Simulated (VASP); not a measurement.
# Si5H32C3 in VASP: further runs, part 2 of 2

VASP 6.6.1. Earlier steps stand in the parts before.

**4. Single point, PBE+D3(BJ)**

This run uses another cell than the first one, of 16.22 Å³/atom, 1.013 times its volume.

Input file INCAR:

```
  PREC = Accurate
  ENCUT = 520
  EDIFF = 1E-6
  ISMEAR = -1
  SIGMA = 0.02
  LREAL = Auto
  LASPH = T
  NELM = 120
  ALGO = Normal
  ISIF = 2
  LWAVE = F
  LCHARG = T
  GGA = PE
  IVDW = 12
  LELF = T
  LVHAR = T
  NBANDS = 58
  NELECT = 73.0
  GGA_COMPAT = F
```

Input file KPOINTS:

```
Automatic mesh
0
Gamma
  1 1 1
```

Input file POSCAR:

```
Si5H32C3
1.0
    8.6568860000      0.0000000000      0.0000000000
    0.0000000000      8.6568860000      0.0000000000
    0.0000000000      0.0000000000      8.6568860000
C H Si
3 32 5
Direct
    0.4189497240     -0.0543382459     -0.0385473483
    0.8547415318      0.7793911113      0.7093659314
    0.6838602241      0.3005930770     -0.0250089928
    0.4876695847     -0.1616747639     -0.0366529027
    0.2984907044     -0.0823159737     -0.0115283949
    0.4361268013      0.0071850317     -0.1477205545
    0.4504737616      0.0039968183      0.0717232501
    0.8223395803      0.8660851027      0.7943849555
    0.9404305428      0.6981494269      0.7616480106
    0.8994920344      0.8414919637      0.6122871434
    0.7465617544      0.7210329442      0.6865286201
    0.7351950805      0.2508407758      0.0805254915
    0.6303767891      0.4070978872      0.0086751749
    0.6088794516      0.2178843524     -0.0867401973
    0.7860794286      0.3343581052     -0.1000359714
    0.5351462408      0.3190061646      0.5622807093
    0.6356673751      0.0664557671      0.6163417192
    0.5507176599      0.1508856649      0.3371073617
    0.7865068340      0.2332247416      0.4511206455
    0.9399915859      0.7499694463      0.0976448113
    0.8438369178      0.6587472678      0.3462676995
    0.6808452832      0.6515622361      0.1015607691
    0.9108009508      0.4781049444      0.1289609220
    0.3145010804      0.6610344644      0.2105491513
    0.4924865593      0.7704964580      0.4055499865
    0.3546656384      0.5419154185      0.4820902112
    0.5566551298      0.5209841044      0.2723843193
    0.2826998068      0.1851820620      0.2752606422
    0.0796360262      0.0958774321      0.0908987366
    0.1487370863     -0.0606338122      0.3374885611
    0.0211854471      0.1791059741      0.3681231334
    0.1490258737      0.4816512543      0.7573393019
    0.1893983587      0.3965744726      1.0563729267
    0.3618506701      0.3051328157      0.8288661766
    0.3657781794      0.5810749963      0.9156179254
    0.6260911834      0.1890864683      0.4968068194
    0.8384539198      0.6359792655      0.1757329368
    0.4278559288      0.6220828136      0.3466373474
    0.1337432421      0.1033859057      0.2644830947
    0.2600011136      0.4387258883      0.8903085936
```

Potentials or basis: VASP PAW PBE potentials, release 64 (C, H, Si).

On the command line:

```
cat potpaw_PBE.64/C/POTCAR potpaw_PBE.64/H/POTCAR potpaw_PBE.64/Si/POTCAR > POTCAR
mpirun -np 1 vasp_gam > vasp.out
```

OUTCAR:

```text
PREC = Accurate
   ENCUT = 520
   EDIFF = 1E-6
   ISMEAR = -1
   LREAL = Auto
   LASPH = T
   NELM = 120
   ISIF = 2
   GGA = PE
   IVDW = 12
   NELECT = 73.0
 IVDW          = 12

 ion  position               nearest neighbor table
   1  0.419  0.946  0.961-   6 1.09   5 1.10   4 1.10   7 1.11
   2  0.855  0.779  0.709-  10 1.07  11 1.08   8 1.09   9 1.12
   3  0.684  0.301  0.975-  13 1.07  12 1.10  14 1.10  15 1.14
[... 340 lines left out ...]
  -------------------------------------------------------------------------------------
  Total      26.12473    25.11240    25.03594    -1.76898     0.76083    -1.79992
  in kB      64.51746    62.01742    61.82861    -4.36867     1.87894    -4.44506
  external pressure =       62.79 kB  Pullay stress =        0.00 kB

 VOLUME and BASIS-vectors are now :
 -----------------------------------------------------------------------------
  energy-cutoff  :      520.00
  volume of cell :      648.76
      direct lattice vectors                 reciprocal lattice vectors
     8.656886000  0.000000000  0.000000000     0.115514978  0.000000000  0.000000000
     0.000000000  8.656886000  0.000000000     0.000000000  0.115514978  0.000000000
     0.000000000  0.000000000  8.656886000     0.000000000  0.000000000  0.115514978

 POSITION                                       TOTAL-FORCE (eV/Angst)
 -----------------------------------------------------------------------------------
      3.62680      8.18649      8.32319         0.161117     -0.545952      1.614209
      7.39940      6.74710      6.14090         0.045865     -0.350162      1.167094
      5.92010      2.60220      8.44039         1.523656     -0.222220     -0.467254
      4.22170      7.25729      8.33959        -0.196109      0.182159     -0.180699
      2.58400      7.94429      8.55709        -0.197664     -0.197320     -0.858740
      3.77550      0.06220      7.37809        -0.235879      0.210599      0.202399
[... 32 lines left out ...]
      1.15780      0.89500      2.28960        -0.683496     -0.259796      0.305275
      2.25080      3.79800      7.70730        -0.311896      0.100397     -0.084157
 -----------------------------------------------------------------------------------
    total drift:                               -0.004127     -0.000122      0.014440

  FREE ENERGIE OF THE ION-ELECTRON SYSTEM (eV)
  ---------------------------------------------------
  free  energy   TOTEN  =      -156.6335141835 eV

  energy  without entropy=     -156.6019726691  energy(sigma->0) =     -156.61774343
```

OSZICAR:

```text
N       E                     dE             d eps       ncg     rms          rms(c)
DAV:   1     0.361118593264E+03    0.36112E+03   -0.29110E+04   116   0.101E+03
DAV:   2    -0.112523872137E+03   -0.47364E+03   -0.45673E+03   150   0.195E+02
DAV:   3    -0.171835135686E+03   -0.59311E+02   -0.58414E+02   152   0.708E+01
DAV:   4    -0.173984087493E+03   -0.21490E+01   -0.21225E+01   152   0.148E+01
DAV:   5    -0.174062998645E+03   -0.78911E-01   -0.78699E-01   168   0.265E+00    0.234E+01
DAV:   6    -0.157502417367E+03    0.16561E+02   -0.46282E+01   128   0.143E+01    0.114E+01
DAV:   7    -0.155552583276E+03    0.19498E+01   -0.62053E+00   144   0.685E+00    0.537E+00
DAV:   8    -0.155239766072E+03    0.31282E+00   -0.98457E-01   144   0.298E+00    0.125E+00
DAV:   9    -0.155242855115E+03   -0.30890E-02   -0.11676E-01   136   0.111E+00    0.544E-01
DAV:  10    -0.155245083055E+03   -0.22279E-02   -0.11621E-02   152   0.340E-01    0.300E-01
DAV:  11    -0.155247807448E+03   -0.27244E-02   -0.69735E-03   144   0.245E-01    0.803E-02
DAV:  12    -0.155248099027E+03   -0.29158E-03   -0.73085E-04   144   0.894E-02    0.446E-02
DAV:  13    -0.155248205275E+03   -0.10625E-03   -0.25627E-04   144   0.513E-02    0.176E-02
DAV:  14    -0.155248218057E+03   -0.12782E-04   -0.39582E-05   144   0.201E-02    0.739E-03
DAV:  15    -0.155248220377E+03   -0.23203E-05   -0.63569E-06   144   0.853E-03    0.338E-03
DAV:  16    -0.155248220805E+03   -0.42813E-06   -0.12978E-06   104   0.359E-03
   1 F= -.15663351E+03 E0= -.15661774E+03  d E =-.315415E-01
```

stdout:

```text
POSCAR found type information on POSCAR C H Si
 POSCAR found :  3 types and      40 ions
 scaLAPACK will be used
 LDA part: xc-table for (Slater+PW92), standard interpolation
 POSCAR, INCAR and KPOINTS ok, starting setup
 FFT: planning ... GRIDC
 FFT: planning ... GRID_SOFT
 FFT: planning ... GRID
 WAVECAR not read
 entering main loop
 the old and the new charge density differ
 old charge density:    64.00000 new   73.00000
    0.234E+01
```

Wall time 46 s (1 thread of Intel Xeon 6975P-C (Granite Rapids), shared host); peak memory 0.51 GiB.

Results:

```yaml
Free_energy: -156.6335 eV
Largest_force: 1.712 eV/Å
Dispersion_energy_per_atom: -0.035 eV
```

Forces on the atoms (eV/Å):
```
C    0.161 -0.546  1.614
C    0.046 -0.350  1.167
C    1.524 -0.222 -0.467
H   -0.196  0.182 -0.181
H   -0.198 -0.197 -0.859
H   -0.236  0.211  0.202
H    0.511  0.363 -0.713
H    0.155  0.348  0.474
H   -0.371  0.350 -0.290
H    0.311  0.194 -0.927
H   -0.133 -0.441 -0.461
H   -0.201 -0.338  0.022
H   -0.822  0.423  0.014
H    0.261  0.471  0.281
H   -0.848 -0.444  0.208
H   -0.381  0.386  0.460
H    0.163 -0.297  0.625
H    0.245  0.435  0.009
H    0.161 -0.252  0.069
H    0.559 -0.030 -0.183
H   -0.552  0.036  0.235
H    0.080 -0.033  0.193
H    0.304  0.131 -0.150
H    0.142  0.251  0.332
H   -0.239  0.310 -0.017
H    0.325 -0.175 -0.317
H   -0.056 -0.198  0.083
H    0.426  0.075 -0.080
H    0.276  0.048 -0.198
H   -0.142 -0.089 -0.221
H    0.128  0.168  0.220
H    0.437  0.051 -0.304
H    0.236  0.069  0.252
H   -0.323  0.383  0.046
H   -0.366 -0.552  0.069
Si  -0.249 -0.227 -1.286
Si  -0.088 -0.402  0.076
Si  -0.054  0.066 -0.218
Si  -0.683 -0.260  0.305
Si  -0.312  0.100 -0.084
```

Caveat: the k points lie up to 0.73 Å⁻¹ apart; the cell carries a net charge on a neutralising background, which shifts energy and pressure; the cell is charged against a uniform background, so pressure and absolute levels hang on convention.

**5. Single point, PBE+D3(BJ)**

This run uses another cell than the first one, of 16.14 Å³/atom, 1.008 times its volume.

INCAR, as its differences from that of step 4:

```diff
@@ -11,9 +11,7 @@
   LWAVE = F
-  LCHARG = T
+  LCHARG = F
   GGA = PE
   IVDW = 12
-  LELF = T
-  LVHAR = T
+  NELECT = 73.0
   NBANDS = 58
-  NELECT = 73.0
   GGA_COMPAT = F
```

KPOINTS is that of step 4.

Input file POSCAR:

```
Si5H32C3
1.0
    8.6424360000      0.0000000000      0.0000000000
    0.0000000000      8.6424360000      0.0000000000
    0.0000000000      0.0000000000      8.6424360000
C H Si
3 32 5
Direct
    0.4197659086     -0.0544985233     -0.0395606054
    0.8503158137      0.7815620503      0.7099965797
    0.6864962610      0.3026577229     -0.0268674249
    0.4789158982     -0.1677073455     -0.0477990233
    0.3017667704     -0.0898473532     -0.0262657427
    0.4374576798      0.0103443057     -0.1451674042
    0.4574751841      0.0077293022      0.0635700397
    0.8312355452      0.8705647343      0.8014407049
    0.9342620530      0.7070113102      0.7588716885
    0.8795089718      0.8627197239      0.6078610244
    0.7420477282      0.7148794622      0.6877921919
    0.7246336565      0.2408695882      0.0812733817
    0.6211905995      0.4114233533     -0.0069656287
    0.6158101720      0.2168370122     -0.0819444888
    0.7902748716      0.3212983006     -0.0902523316
    0.5325350399      0.3131987324      0.5747569320
    0.6388476582      0.0610244612      0.6201955097
    0.5400444967      0.1616442401      0.3278589509
    0.7879607092      0.2161774759      0.4522567480
    0.9536778751      0.7484463871      0.1007239163
    0.8484066298      0.6582519095      0.3500170554
    0.6760593888      0.6462414069      0.0963385786
    0.9169405478      0.4792051685      0.1339784292
    0.3102481754      0.6637827575      0.2075340795
    0.4935992584      0.7722012636      0.4049552696
    0.3550503585      0.5281381314      0.4734660459
    0.5621910304      0.5264719345      0.2601118481
    0.2882057790      0.1898654500      0.2760679975
    0.0828354413      0.0954823385      0.0680595147
    0.1406547876     -0.0574837928      0.3499129181
    0.0257797686      0.1791855907      0.3752992790
    0.1655667453      0.4904635684      0.7447900106
    0.1914043679      0.4003500865      1.0684718984
    0.3700577013      0.3125391961      0.8350886255
    0.3740959146      0.5712972592      0.9365877861
    0.6248354052      0.1883149612      0.4950224682
    0.8396822377      0.6373550235      0.1764433083
    0.4285944380      0.6244188560      0.3498782056
    0.1326477859      0.1017074353      0.2646938895
    0.2579018231      0.4369254224      0.8895408656
```

On the command line:

```
cat potpaw_PBE.64/C/POTCAR potpaw_PBE.64/H/POTCAR potpaw_PBE.64/Si/POTCAR > POTCAR
mpirun -np 1 vasp_gam > vasp.out
```

It took 45 s on 1 thread of Intel Xeon 6975P-C (Granite Rapids), shared host; peak memory 0.51 GiB.

Results (log left out):

```
Free energy                : -156.6281 eV
Largest force              : 2.790 eV/Å
Dispersion energy per atom : -0.036 eV
```

Forces in eV/Å, atoms in the order of the input:
```
C    0.545 -1.003  0.338
C   -1.425  2.311 -0.641
C   -0.288 -0.257  1.564
H    0.330  0.527  0.068
H   -0.978  0.233 -0.130
H   -0.115  0.208 -0.289
H    0.227  0.046  0.060
H   -0.408 -0.345 -0.036
H    1.336 -0.864 -0.062
H    0.091 -1.441  0.683
H    0.421  0.422  0.039
H   -0.308  0.632 -0.005
H    0.230 -0.534  0.077
H   -0.376 -0.138 -0.702
H    0.700  0.216 -0.861
H   -0.244  0.173  0.177
H    0.127  0.263  0.228
H    0.621  0.584  0.402
H    0.302 -0.194 -0.106
H    0.168 -0.267  0.071
H   -0.606  0.015 -0.072
H    0.849 -0.099  0.504
H    0.088  0.224 -0.116
H    0.424  0.132  0.822
H   -0.152  0.473  0.196
H    0.193 -0.099 -0.136
H   -0.489  0.127  0.400
H   -0.346 -0.483 -0.048
H    0.348  0.030  0.158
H    0.100 -0.061 -0.294
H    0.145  0.327  0.184
H    0.599  0.195 -0.411
H    0.227 -0.050  0.241
H   -0.063  0.147 -0.121
H   -0.521 -0.670 -0.314
Si  -0.829 -0.799 -0.769
Si  -0.116 -0.124 -0.264
Si  -0.004 -0.366 -1.323
Si  -0.230  0.195 -0.145
Si  -0.569  0.315  0.632
```

Levels at points of the mesh, in eV from the Fermi level:
```tsv
k point	band 33	band 34	band 35	band 36	band 37	band 38	band 39	band 40	band 41	band 42
(0.00, 0.00, 0.00)	-1.17	-0.36	-0.25	-0.19	0.00	0.24	0.51	0.71	0.79	0.87
```

Caveat: the k points lie up to 0.73 Å⁻¹ apart; the cell carries a net charge on a neutralising background, which shifts energy and pressure; the cell is charged against a uniform background, so pressure and absolute levels hang on convention.
